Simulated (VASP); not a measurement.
# GaAs (F-43m) in VASP: a series of runs

Runs on GaAs. Level: PBEsol. Tasks: single point.

All numbers are computed with VASP 6.6.1; they aren't measurements. Logs are shortened: lines on timing, memory, paths and dates and some standing lists are left out, and cuts for length are marked.

### Step 1. The cell of the first run

It takes space group F-43m (No. 216, cubic). The conventional cell has a = 5.660 Å, b = 5.660 Å, c = 5.660 Å, α = 90.00°, β = 90.00°, γ = 90.00°. Ga (site symmetry -43m) has 4 As at 2.45 Å within 3.2 Å. Within 3.2 Å of As (site symmetry -43m) lie 4 Ga at 2.45 Å.

### Step 2. Single point, PBEsol

Contents of INCAR:

```
  PREC = Accurate
  ENCUT = 400
  EDIFF = 1E-6
  ISMEAR = -1
  SIGMA = 0.05
  LREAL = False
  LASPH = True
  NELM = 120
  ALGO = Normal
  ISIF = 2
  LWAVE = False
  LCHARG = True
  GGA = PS
  LELF = True
  LVHAR = True
  NBANDS = 36
  GGA_COMPAT = False
```

Contents of KPOINTS:

```
regular mesh
0
Gamma
  6 6 3
```

Contents of POSCAR:

```
GaAs
1.0
    2.8300000000     -2.8300000000      0.0000000000
    0.0000000000      2.8300000000     -2.8300000000
    5.6600000000      5.6600000000      5.6600000000
Ga As
3 3
Direct
    0.0000000000      0.0000000000      0.0000000000
    0.3333330000      0.6666670000      0.3333330000
    0.6666670000      0.3333330000      0.6666670000
    0.0000000000      0.0000000000      0.2500000000
    0.3333330000      0.6666670000      0.5833330000
    0.6666670000      0.3333330000      0.9166670000
```

Potentials or basis: VASP PAW PBE potentials, release 64 (Ga_d, As).

Launch:

```bash
cat potpaw_PBE.64/Ga_d/POTCAR potpaw_PBE.64/As/POTCAR > POTCAR
mpirun -np 1 vasp_std > vasp.out
```

OUTCAR:

```text
PREC = Accurate
   ENCUT = 400
   EDIFF = 1E-6
   ISMEAR = -1
   LREAL = False
   LASPH = True
   NELM = 120
   ISIF = 2
   GGA = PS

 ion  position               nearest neighbor table
   1  0.000  0.000  0.000-   6 2.45   4 2.45   6 2.45   6 2.45
   2  0.333  0.667  0.333-   4 2.45   5 2.45   4 2.45   4 2.45
   3  0.667  0.333  0.667-   6 2.45   5 2.45   5 2.45   5 2.45
   4  0.000  0.000  0.250-   2 2.45   1 2.45   2 2.45   2 2.45
   5  0.333  0.667  0.583-   2 2.45   3 2.45   3 2.45   3 2.45
   6  0.667  0.333  0.917-   1 2.45   3 2.45   1 2.45   1 2.45

  LATTYP: Found a hexagonal cell.
 ALAT       =     4.0022243815
 C/A-ratio  =     2.4494897428

  Lattice vectors:

 A1 = (   2.8300000000,  -2.8300000000,   0.0000000000)
 A2 = (   0.0000000000,   2.8300000000,  -2.8300000000)
 A3 = (   5.6600000000,   5.6600000000,   5.6600000000)

Analysis of symmetry for initial positions (statically):
=====================================================================
 Subroutine PRICEL returns following result:

  LATTYP: Found a face centered cubic cell.
 ALAT       =     5.6599943400

  Lattice vectors:

 A1 = (   2.8299971700,   0.0000000000,   2.8299971700)
 A2 = (   2.8299971700,   2.8300000000,  -0.0000028300)
 A3 = (   0.0000056600,   2.8300000000,   2.8300056600)

   3 primitive cells build up your supercell.

 Routine SETGRP: Setting up the symmetry group for a
 hexagonal supercell.

 Subroutine GETGRP returns: Found  6 space group operations
 (whereof  6 operations were pure point group operations)
 out of a pool of 24 trial point group operations.

The static configuration has the point symmetry C_3v.

Analysis of symmetry for dynamics (positions and initial velocities):
=====================================================================
 Subroutine PRICEL returns following result:

  LATTYP: Found a face centered cubic cell.
 ALAT       =     5.6599943400

  Lattice vectors:

 A1 = (   2.8299971700,   0.0000000000,   2.8299971700)
 A2 = (   2.8299971700,   2.8300000000,  -0.0000028300)
 A3 = (   0.0000056600,   2.8300000000,   2.8300056600)

   3 primitive cells build up your supercell.

 Routine SETGRP: Setting up the symmetry group for a
 hexagonal supercell.

 Subroutine GETGRP returns: Found  6 space group operations
 (whereof  6 operations were pure point group operations)
 out of a pool of 24 trial point group operations.

The dynamic configuration has the point symmetry C_3v.

 Subroutine INISYM returns: Found  6 space group operations
 (whereof  6 operations are pure point group operations),
 and found     3 'primitive' translations

----------------------------------------------------------------------------------------

                                     Primitive cell

  volume of cell :      45.3303

  direct lattice vectors                    reciprocal lattice vectors
     2.829997170  0.000000000  2.829997170     0.176679152 -0.176678799  0.176678092
     2.829997170  2.830000000 -0.000002830     0.176678445  0.176678445 -0.176678445
     0.000005660  2.830000000  2.830005660    -0.176678445  0.176678445  0.176678445

  length of vectors
     4.002220379  4.002222380  4.002228384     0.306016452  0.306016044  0.306016044

  position of ions in fractional coordinates (direct lattice)
     0.000000000  0.000000000  0.000000000
     0.250000000  0.250000000  0.250000000

  ion indices of the primitive-cell ions
   primitive index   ion index
                 1           1
                 2           4

----------------------------------------------------------------------------------------

 KPOINTS: regular mesh

Automatic generation of k-mesh.
 Grid dimensions read from file:
 generate k-points for:    6    6    3

 Generating k-lattice:

  Cartesian coordinates                     Fractional coordinates (reciprocal lattice)
     0.039261877 -0.019630938 -0.019630938     0.166666667  0.000000000  0.000000000
     0.019630938  0.019630938 -0.039261877     0.000000000  0.166666667  0.000000000
     0.019630938  0.019630938  0.019630938     0.000000000  0.000000000  0.333333333

  Length of vectors
     0.048085782  0.048085782  0.034001783

  Shift w.r.t. Gamma in fractional coordinates (k-lattice)
     0.000000000  0.000000000  0.000000000

 Subroutine IBZKPT returns following result:
 ===========================================

 Found     17 irreducible k-points:

 Following reciprocal coordinates:
            Coordinates               Weight
  0.000000  0.000000  0.000000      1.000000
  0.166667  0.000000  0.000000      6.000000
  0.333333  0.000000  0.000000      6.000000
  0.500000  0.000000  0.000000      3.000000
  0.166667  0.166667  0.000000      6.000000
  0.333333  0.166667  0.000000     12.000000
[... 9 lines left out ...]
 -0.166667  0.500000  0.333333     12.000000
  0.333333  0.333333  0.333333      4.000000
   k-points           NKPTS =     17   k-points in BZ     NKDIM =     17   number of bands    NBANDS=     36
   number of dos      NEDOS =    301   number of ions     NIONS =      6
   total plane-waves  NPLWV =  50176
   dimension x,y,z NGX =    28 NGY =   28 NGZ =   64
   dimension x,y,z NGXF=    56 NGYF=   56 NGZF=  128
   ions per type =               3   3
   NGX,Y,Z   is equivalent  to a cutoff of  11.63, 11.63, 10.85 a.u.
   NGXF,Y,Z  is equivalent  to a cutoff of  23.26, 23.26, 21.71 a.u.
 SYSTEM =  unknown system
   PREC   = accura    normal or accurate (medium, high low for compatibility)
   ISTART =      0    job   : 0-new  1-cont  2-samecut
   ICHARG =      2    charge: 1-file 2-atom 10-const
   ISPIN  =      1    spin polarized calculation?
   LNONCOLLINEAR =      F non collinear calculations
   LSORBIT =      F    spin-orbit coupling
   LASPH  =      T    aspherical Exc in radial PAW
   ENCUT  =  400.0 eV  29.40 Ry    5.42 a.u.   6.53  6.53 15.99*2*pi/ulx,y,z
   NELM   =    120;   NELMIN=  2; NELMDL= -5     # of ELM steps
   EDIFF  = 0.1E-05   stopping-criterion for ELM
   LREAL  =      F    real-space projection
   EDIFFG = 0.1E-04   stopping-criterion for IOM
   NSW    =      0    number of steps for IOM
   IBRION =     -1    ionic relax: 0-MD 1-quasi-New 2-CG
   NFREE  =      0    steps in history (QN), initial steepest desc. (CG)
   ISIF   =      2    stress and relaxation
   ISYM   =      2    0-nonsym 1-usesym 2-fastsym
   POTIM  = 0.5000    time-step for ionic-motion
   TEBEG  =    0.0;   TEEND  =   0.0 temperature during run
   PSTRESS=    0.0 pullay stress
   NELECT =      54.0000    total number of electrons
   NUPDOWN=      -1.0000    fix difference up-down
   EMIN   =  10.00;   EMAX   =-10.00  energy-range for DOS
   EFERMI =   0.00;   METHOD = LEGACY
   ISMEAR =    -1;   SIGMA  =   0.05  broadening in eV -4-tet -1-fermi 0-gaus
   EFERMI_NEDOS =   21; number of points for ismear=-14 and -15
   IALGO  =     38    algorithm
   IMIX   =      4    mixing-type and parameters
     AMIX     =   0.40;   BMIX     =  1.00
     AMIX_MAG =   1.60;   BMIX_MAG =  1.00
  volume/ion in A,a.u.               =      22.67       152.95
  Fermi-wavevector in a.u.,A,eV,Ry     =   1.203287  2.273883 19.699871  1.447900
  Thomas-Fermi vector in A             =   2.339045
   LORBIT       =      0    0 simple, 1 ext, 2 COOP (PROOUT), +10 PAW based schemes
   GGA     = PS    functional components
   LHFCALC =     F    Hartree Fock is set to
   AEXX    =    0.0000 exact exchange contribution
   IVDW    =     0    specifies the selected vdW correction
   LEPSILON=     F    determine dielectric tensor
   LRPA    =     F    only Hartree local field effects (RPA)
 non-spin polarized calculation
  energy-cutoff  :      400.00
  volume of cell :      135.99
 maximum number of plane-waves:      2515
 NGX is ok and might be reduce to    28
   NGX = 13   NGY = 13   NGZ = 31

 number of electron      54.0000002 magnetization

 Free energy of the ion-electron system (eV)
  ---------------------------------------------------
  ext. energy  EPLUGINS =         0.00000000
  ---------------------------------------------------
  free energy    TOTEN  =       -27.23387419 eV

  energy without entropy =      -27.23363867  energy(sigma->0) =      -27.23375643

 E-fermi :   4.0202     XC(G=0):  -9.7562

 val. band max:        3.7775147492   @ k =   0.0000   0.0000   0.0000
 cond. band min:       4.2061202881   @ k =   0.0000   0.0000   0.0000
 fundamental gap:      0.4286055389
 Fermi energy:         4.0201935398

 k-point     1 :       0.0000    0.0000    0.0000
  band No.  band energies     occupation
      1     -11.0585      2.00000
      2     -11.0584      2.00000
      3     -10.9963      2.00000
      4     -10.9950      2.00000
      5     -10.9950      2.00000
      6     -10.9788      2.00000
[... 28 lines left out ...]
     35       8.4225      0.00000
     36       8.4226      0.00000

 k-point     2 :       0.1667    0.0000    0.0000
  band No.  band energies     occupation
      1     -11.0699      2.00000
      2     -11.0658      2.00000
      3     -11.0165      2.00000
      4     -10.9906      2.00000
      5     -10.9883      2.00000
      6     -10.9741      2.00000
[... 28 lines left out ...]
     35       8.5502      0.00000
     36       8.8540      0.00000

 k-point     3 :       0.3333    0.0000    0.0000
  band No.  band energies     occupation
      1     -11.0949      2.00000
      2     -11.0786      2.00000
      3     -11.0558      2.00000
      4     -10.9795      2.00000
      5     -10.9760      2.00000
      6     -10.9710      2.00000
[... 28 lines left out ...]
     35       9.6297      0.00000
     36       9.7135      0.00000

 k-point     4 :       0.5000    0.0000    0.0000
  band No.  band energies     occupation
      1     -11.1070      2.00000
      2     -11.0796      2.00000
      3     -11.0795      2.00000
      4     -10.9724      2.00000
      5     -10.9723      2.00000
      6     -10.9676      2.00000
[... 28 lines left out ...]
     35       9.4994      0.00000
     36      10.7260      0.00000

 k-point     5 :       0.1667    0.1667    0.0000
  band No.  band energies     occupation
      1     -11.0814      2.00000
      2     -11.0813      2.00000
      3     -11.0447      2.00000
      4     -10.9829      2.00000
      5     -10.9792      2.00000
      6     -10.9680      2.00000
[... 382 lines left out ...]
 k-point    15 :       0.3333    0.1667    0.3333
  band No.  band energies     occupation
      1     -11.0977      2.00000
      2     -11.0810      2.00000
      3     -11.0796      2.00000
      4     -10.9717      2.00000
      5     -10.9683      2.00000
      6     -10.9680      2.00000
[... 28 lines left out ...]
     35       9.4986      0.00000
     36      10.7262      0.00000

 k-point    16 :      -0.1667    0.5000    0.3333
  band No.  band energies     occupation
      1     -11.0922      2.00000
      2     -11.0919      2.00000
      3     -11.0741      2.00000
      4     -10.9739      2.00000
      5     -10.9715      2.00000
      6     -10.9655      2.00000
[... 28 lines left out ...]
     35       9.3294      0.00000
     36      10.4808      0.00000

 k-point    17 :       0.3333    0.3333    0.3333
  band No.  band energies     occupation
      1     -11.0887      2.00000
      2     -11.0887      2.00000
      3     -11.0885      2.00000
      4     -10.9672      2.00000
      5     -10.9671      2.00000
      6     -10.9670      2.00000
[... 28 lines left out ...]
     35       9.9500      0.00000
     36       9.9501      0.00000

------------------------ aborting loop because EDIFF is reached ----------------------------------------

  FORCE on cell =-STRESS in cart. coord.  units (eV):
  Direction    XX          YY          ZZ          XY          YZ          ZX
  --------------------------------------------------------------------------------------
  -------------------------------------------------------------------------------------
  Total       -0.0868810     -0.0868810     -0.0868810     -0.0553016     -0.0553016     -0.0553016
  in kB       -1.0235872     -1.0235872     -1.0235872     -0.6515352     -0.6515352     -0.6515352
  external PRESSURE =      -1.0235872 kB  Pullay stress =       0.0000000 kB

 VOLUME and BASIS-vectors are now :
 -----------------------------------------------------------------------------
  energy-cutoff  :      400.00
  volume of cell :      135.99
      direct lattice vectors                 reciprocal lattice vectors
     2.830000000 -2.830000000  0.000000000     0.235571260 -0.117785630 -0.117785630
     0.000000000  2.830000000 -2.830000000     0.117785630  0.117785630 -0.235571260
     5.660000000  5.660000000  5.660000000     0.058892815  0.058892815  0.058892815

 POSITION                                       TOTAL-FORCE (eV/Angst)
 -----------------------------------------------------------------------------------
      0.00000      0.00000      0.00000        -0.002008     -0.002008     -0.002008
      2.83000      2.83000     -0.00000        -0.002008     -0.002008     -0.002008
      5.66000      2.83000      2.83000        -0.002008     -0.002008     -0.002008
      1.41500      1.41500      1.41500         0.002008      0.002008      0.002008
      4.24500      4.24500      1.41500         0.002008      0.002008      0.002008
      7.07500      4.24500      4.24500         0.002008      0.002008      0.002008
 -----------------------------------------------------------------------------------
    total drift:                               -0.000006     -0.000005     -0.000004

  FREE ENERGIE OF THE ION-ELECTRON SYSTEM (eV)
  ---------------------------------------------------
  free  energy   TOTEN  =       -27.2338741876 eV

  energy  without entropy=      -27.2336386688  energy(sigma->0) =      -27.23375643
```

Wall time 74 s (1 thread of Intel Xeon 8481C, shared host); peak memory 0.23 GiB.

Results:

```yaml
Free_energy: -27.2339 eV
Pressure: -0.1 GPa
Largest_force: 0.003 eV/Å
Band_gap_on_the_k_mesh: 0.43 eV
```

Forces in eV/Å, atoms in the order of the input:
```
Ga  -0.002 -0.002 -0.002
Ga  -0.002 -0.002 -0.002
Ga  -0.002 -0.002 -0.002
As   0.002  0.002  0.002
As   0.002  0.002  0.002
As   0.002  0.002  0.002
```

Levels at points of the mesh, in eV from the valence-band top:
```csv
k point,band 25,band 26,band 27,band 28,band 29,band 30
"(0.00, 0.00, 0.00)",0.00,0.00,0.00,0.43,1.13,1.13
"(0.50, 0.00, 0.00)",-2.66,-1.65,-1.65,1.35,1.57,2.25
```

Caveat: semilocal functionals underestimate gaps, and a narrow one can read as zero; the PAW data sets were made with another functional, which shifts forces and pressure a little.

### Step 3. Single point, PBEsol

Contents of INCAR:

```
SYSTEM = GaAs
  PREC = Accurate
  ENCUT = 400
  EDIFF = 1E-6
  ISMEAR = -1
  SIGMA = 0.05
  LREAL = .False.
  LASPH = .True.
  NELM = 120
  ALGO = Normal
  ISIF = 2
  LWAVE = .False.
  LCHARG = .False.
  GGA = PS
  NBANDS = 36
  GGA_COMPAT = .False.
```

Contents of KPOINTS:

```
Automatic mesh
0
Gamma
  6 6 3
  0 0 0
```

POSCAR is that of step 2.

Potentials or basis: VASP PAW PBE potentials, release 64 (Ga_d, As).

Launch:

```bash
cat potpaw_PBE.64/Ga_d/POTCAR potpaw_PBE.64/As/POTCAR > POTCAR
mpirun -np 1 vasp_std > vasp.out
```

OUTCAR:

```text
SYSTEM = GaAs
   PREC = Accurate
   ENCUT = 400
   EDIFF = 1E-6
   ISMEAR = -1
   LREAL = .False.
   LASPH = .True.
   NELM = 120
   ISIF = 2
   GGA = PS

 ion  position               nearest neighbor table
   1  0.000  0.000  0.000-   6 2.45   4 2.45   6 2.45   6 2.45
   2  0.333  0.667  0.333-   4 2.45   5 2.45   4 2.45   4 2.45
   3  0.667  0.333  0.667-   6 2.45   5 2.45   5 2.45   5 2.45
   4  0.000  0.000  0.250-   2 2.45   1 2.45   2 2.45   2 2.45
   5  0.333  0.667  0.583-   2 2.45   3 2.45   3 2.45   3 2.45
[... 873 lines left out ...]
  -------------------------------------------------------------------------------------
  Total       -0.0868810     -0.0868810     -0.0868810     -0.0553016     -0.0553016     -0.0553016
  in kB       -1.0235872     -1.0235872     -1.0235872     -0.6515352     -0.6515352     -0.6515352
  external PRESSURE =      -1.0235872 kB  Pullay stress =       0.0000000 kB

 VOLUME and BASIS-vectors are now :
 -----------------------------------------------------------------------------
  energy-cutoff  :      400.00
  volume of cell :      135.99
      direct lattice vectors                 reciprocal lattice vectors
     2.830000000 -2.830000000  0.000000000     0.235571260 -0.117785630 -0.117785630
     0.000000000  2.830000000 -2.830000000     0.117785630  0.117785630 -0.235571260
     5.660000000  5.660000000  5.660000000     0.058892815  0.058892815  0.058892815

 POSITION                                       TOTAL-FORCE (eV/Angst)
 -----------------------------------------------------------------------------------
      0.00000      0.00000      0.00000        -0.002008     -0.002008     -0.002008
      2.83000      2.83000     -0.00000        -0.002008     -0.002008     -0.002008
      5.66000      2.83000      2.83000        -0.002008     -0.002008     -0.002008
      1.41500      1.41500      1.41500         0.002008      0.002008      0.002008
      4.24500      4.24500      1.41500         0.002008      0.002008      0.002008
      7.07500      4.24500      4.24500         0.002008      0.002008      0.002008
 -----------------------------------------------------------------------------------
    total drift:                               -0.000006     -0.000005     -0.000004

  FREE ENERGIE OF THE ION-ELECTRON SYSTEM (eV)
  ---------------------------------------------------
  free  energy   TOTEN  =       -27.2338741876 eV

  energy  without entropy=      -27.2336386688  energy(sigma->0) =      -27.23375643
```

OSZICAR:

```text
N       E                     dE             d eps       ncg     rms          rms(c)
DAV:   1     0.380559269624E+03    0.38056E+03   -0.21914E+04  1260   0.183E+03
DAV:   2     0.271418020722E+02   -0.35342E+03   -0.34000E+03  1328   0.446E+02
DAV:   3    -0.254384069160E+02   -0.52580E+02   -0.51675E+02  1460   0.139E+02
DAV:   4    -0.277758967754E+02   -0.23375E+01   -0.23253E+01  1496   0.301E+01
DAV:   5    -0.278328854504E+02   -0.56989E-01   -0.56918E-01  1504   0.454E+00    0.510E+00
DAV:   6    -0.273286676406E+02    0.50422E+00   -0.79634E-01  1784   0.121E+01    0.290E+00
DAV:   7    -0.272367533284E+02    0.91914E-01   -0.39145E-01  1604   0.336E+00    0.804E-01
DAV:   8    -0.272335908969E+02    0.31624E-02   -0.70788E-02  1544   0.296E+00    0.217E-01
DAV:   9    -0.272337238704E+02   -0.13297E-03   -0.79897E-03  1636   0.122E+00    0.787E-02
DAV:  10    -0.272337830366E+02   -0.59166E-04   -0.10687E-03  1492   0.242E-01    0.337E-02
DAV:  11    -0.272338764227E+02   -0.93386E-04   -0.22549E-04  1608   0.959E-02    0.149E-02
DAV:  12    -0.272338742169E+02    0.22058E-05   -0.28119E-05  1416   0.488E-02    0.997E-03
DAV:  13    -0.272338759112E+02   -0.16942E-05   -0.14571E-05  1364   0.126E-02    0.103E-02
DAV:  14    -0.272338741253E+02    0.17858E-05   -0.45418E-06  1172   0.100E-02    0.165E-03
DAV:  15    -0.272338741876E+02   -0.62234E-07   -0.37106E-07   772   0.277E-03
   1 F= -.27233874E+02 E0= -.27233756E+02  d E =-.235519E-03
```

Wall time 76 s (1 thread of Intel Xeon 8481C, shared host); peak memory 0.23 GiB.

What came out:

| Property | Result |
| --- | --- |
| Free energy | -27.2339 eV |
| Pressure | -0.1 GPa |
| Largest force | 0.003 eV/Å |
| Band gap on the k mesh | 0.43 eV |

Forces on the atoms (eV/Å):
```
Ga  -0.002 -0.002 -0.002
Ga  -0.002 -0.002 -0.002
Ga  -0.002 -0.002 -0.002
As   0.002  0.002  0.002
As   0.002  0.002  0.002
As   0.002  0.002  0.002
```

Caveat: semilocal functionals underestimate gaps, and a narrow one can read as zero; the PAW data sets were made with another functional, which shifts forces and pressure a little.
